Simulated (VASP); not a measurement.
Input of a VASP 6.6.1 run:

Contents of POSCAR:

```
Al16N15F
1.0
    6.2595139128      0.0000000578      0.0000000000
   -3.1297570064      5.4208980350      0.0000000000
    0.0000000000      0.0000000000     10.0348065929
Al N F
16 15 1
Direct
    0.3333333333      0.1666666667      0.2496176900
    0.1666666667      0.3333333333      0.4996176900
    0.3333333333      0.1666666667      0.7496176900
    0.1666666667      0.3333333333      0.9996176900
    0.3333333333      0.6666666667      0.2496176900
    0.1666666667      0.8333333333      0.4996176900
    0.3333333333      0.6666666667      0.7496176900
    0.1666666667      0.8333333333      0.9996176900
    0.8333333333      0.1666666667      0.2496176900
    0.6666666667      0.3333333333      0.4996176900
    0.8333333333      0.1666666667      0.7496176900
    0.6666666667      0.3333333333      0.9996176900
    0.8333333333      0.6666666667      0.2496176900
    0.6666666667      0.8333333333      0.4996176900
    0.8333333333      0.6666666667      0.7496176900
    0.6666666667      0.8333333333      0.9996176900
    0.3333333333      0.1666666667      0.4403823100
    0.1666666667      0.3333333333      0.1903823100
    0.3333333333      0.1666666667      0.9403823100
    0.1666666667      0.3333333333      0.6903823100
    0.3333333333      0.6666666667      0.4403823100
    0.1666666667      0.8333333333      0.1903823100
    0.3333333333      0.6666666667      0.9403823100
    0.1666666667      0.8333333333      0.6903823100
    0.8333333333      0.1666666667      0.4403823100
    0.6666666667      0.3333333333      0.1903823100
    0.8333333333      0.1666666667      0.9403823100
    0.6666666667      0.3333333333      0.6903823100
    0.6666666667      0.8333333333      0.1903823100
    0.8333333333      0.6666666667      0.9403823100
    0.6666666667      0.8333333333      0.6903823100
    0.8333333333      0.6666666667      0.4403823100
```

INCAR.step1

```
SYSTEM = Al16N15F
PREC     = Accurate       ! precision mode
ENCUT    = 580            ! plane-wave cutoff, eV
EDIFF    = 1E-5           ! SCF threshold, eV
ISMEAR   = -1             ! smearing method
SIGMA    = 0.01           ! smearing width, eV
LREAL    = Auto         
LASPH    = .True.         ! aspherical terms in the spheres
NELM     = 200            ! most SCF steps
ALGO     = Normal         ! electronic algorithm
ISIF     = 2              ! what is computed and relaxed
LWAVE    = .True.         ! write WAVECAR
LCHARG   = .False.        ! write CHGCAR
ISPIN    = 2              ! spin polarisation
MAGMOM   = 0 0 0 0 0 0.02 0 0 0 0.02 0 0 0.02 0.03 0 0 0.07 0 0 0 0.03 0.02 0 0.03 0.03 0.02 0 0.03 0.02 0 0.02 0.06 ! initial moments
LORBIT   = 11             ! projections on sites
NUPDOWN  = 1.0            ! fixed moment
NBANDS   = 91             ! bands
GGA      = PE             ! functional
NELECT   = 129.0        
GGA_COMPAT= .False.      
ISYM     = -1
```

Contents of INCAR.step2:

```
SYSTEM = Al16N15F
PREC     = Accurate       ! precision mode
ENCUT    = 580            ! plane-wave cutoff, eV
EDIFF    = 1E-6           ! SCF threshold, eV
ISMEAR   = -1             ! smearing method
SIGMA    = 0.01           ! smearing width, eV
LREAL    = Auto         
LASPH    = .True.         ! aspherical terms in the spheres
NELM     = 200            ! most SCF steps
ALGO     = Normal         ! electronic algorithm
ISIF     = 2              ! what is computed and relaxed
LWAVE    = .False.        ! write WAVECAR
LCHARG   = .False.        ! write CHGCAR
ISPIN    = 2              ! spin polarisation
MAGMOM   = 0 0 0 0 0 0.02 0 0 0 0.02 0 0 0.02 0.03 0 0 0.07 0 0 0 0.03 0.02 0 0.03 0.03 0.02 0 0.03 0.02 0 0.02 0.06 ! initial moments
LORBIT   = 11             ! projections on sites
NUPDOWN  = 1.0            ! fixed moment
METAGGA  = R2SCAN         ! meta-GGA
LHFCALC  = .True.         ! exact exchange
AEXX     = 0.1            ! exact-exchange fraction
LMIXTAU  = .True.       
PRECFOCK = Fast         
NBANDS   = 91             ! bands
ISTART   = 1            
NELECT   = 129.0        
GGA_COMPAT= .False.      
ISYM     = -1
```

File KPOINTS:

```
explicit points
1
Reciprocal
  0.25000000   0.25000000   0.25000000 1
```

Potentials or basis: VASP PAW PBE potentials, release 64 (Al, N, F).

Command:

```console
$ cat potpaw_PBE.64/Al/POTCAR potpaw_PBE.64/N/POTCAR potpaw_PBE.64/F/POTCAR > POTCAR
$ cp INCAR.step1 INCAR
$ mpirun -np 1 vasp_std > vasp.out
$ cp INCAR.step2 INCAR
$ mpirun -np 1 vasp_std > vasp.out
```

(1) Estimate the largest force.

## Answers

(1) 4.169 eV/Å.

Caveat: the cell carries a net charge on a neutralising background, which shifts energy and pressure; the PAW data sets were made with another functional, which shifts forces and pressure a little; the total moment is fixed, so each spin has its own Fermi level and the state may be an excited one.

Cost: the r2SCANh single point behind this (32 atoms in its input) took 24 min (wall time) on one MPI rank of AMD EPYC 7R43 (Zen 3). The host was shared, so the time is rough.
